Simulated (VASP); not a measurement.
**AsP: single point with PBE+D3(BJ)**

AsP, a slab with vacuum:

```
P As
1.0
     3.42372    0.00000    0.00000
    -1.71186    2.96503    0.00000
     0.00000    0.00000   20.14782
P As
1 1
Cartesian
  0.0000 1.9767 5.8239
  1.7119 0.9883 4.5000
```

```
Program             : VASP 6.6.1
Task                : single point
Functional          : PBE
Dispersion          : D3(BJ)
Potentials or basis : VASP PAW PBE potentials, release 64 (P, As)
Cutoff              : 400 eV
k mesh              : 9 × 9 × 1
Occupations         : gaussian, width 0.05 eV
Spin                : no spin polarisation
```

* Largest force: 0.031 eV/Å
* Band gap on the k mesh: 1.77 eV (least direct gap 2.35 eV)
* Dispersion energy per atom: -0.211 eV

Forces on the atoms (eV/Å):
```
P    0.000  0.000  0.031
As   0.000  0.000 -0.031
```

Levels at points of the mesh, in eV from the valence-band top:
```
           k point  band 1  band 2  band 3  band 4  band 5  band 6  band 7  band 8  band 9  band 10
(0.00, 0.00, 0.00)  -13.86   -6.78   -0.56    0.00    0.00    2.86    3.78    3.78    4.98     5.48
```

Run time: 31 s on 1 thread of Intel Xeon 8481C, on a shared host, peak memory 0.27 GiB.
